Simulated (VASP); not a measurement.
Here is a VASP 6.6.1 calculation.

The input INCAR:

```
SYSTEM = Al16HC
PREC = Accurate
ENCUT = 520
EDIFF = 1E-6
ISMEAR = -1
SIGMA = 0.15
LREAL = Auto
LASPH = .TRUE.
NELM = 100
ALGO = Normal
ISIF = 2
LWAVE = .FALSE.
LCHARG = .TRUE.
GGA = PE
IVDW = 12
LELF = .TRUE.
LVHAR = .TRUE.
NBANDS = 42
```

The input KPOINTS:

```
regular mesh
0
G
  4 4 1
  0 0 0
```

POSCAR

```
Al16HC
1.0
    5.7275650000      0.0000000000      0.0000000000
    0.0000000000      5.7275650000      0.0000000000
    0.0000000000      0.0000000000     18.0750000000
Al C H
16 1 1
Direct
    0.2499999564      0.2499999564      0.0553250346
    0.7500000436      0.2499999564      0.0553250346
    0.2499999564      0.7500000436      0.0553250346
    0.7500000436      0.7500000436      0.0553250346
   -0.0027732553      0.0098942570      0.1665214385
    0.4980589483      0.0067711148      0.1666239004
   -0.0030524315      0.5036801852      0.1669158506
    0.4954973012      0.5029105737      0.1659422960
    0.2417187758      0.2597428401      0.2737441217
    0.7435280088      0.2628761088      0.2743057815
    0.2448038564      0.7586089377      0.2705962932
    0.7436095444      0.7599859626      0.2714814938
    0.0064526548      0.0060044714      0.3851394744
    0.4816839268      0.0250438013      0.3906647856
   -0.0061638759      0.5122524144      0.3991008022
    0.4834188700      0.5107430470      0.3869768741
    0.7378306488      0.7691872550      0.3860648409
    0.9562709459      0.3817975003      0.4780980360
```

Potentials or basis: VASP PAW PBE potentials, release 64 (Al, C, H).

Command:

```sh
$ cat potpaw_PBE.64/Al/POTCAR potpaw_PBE.64/C/POTCAR potpaw_PBE.64/H/POTCAR > POTCAR
$ mpirun -np 1 vasp_std > vasp.out
```

(1) Estimate the band gap on the k mesh.

(2) Estimate the largest force.

(3) What does it give for the dispersion energy per atom?

Results:

(1) zero (an odd number of electrons rules out a gap without spin polarisation).

(2) 0.164 eV/Å.

(3) -0.229 eV.

Caveat: there is no dipole correction, which matters where the two faces differ.

Run time: the PBE+D3(BJ) single point behind this (18 atoms in its input) took 7.1 min (wall time) on one MPI rank of AMD EPYC 9R45 (Zen 5). The host was shared, so the time is rough.
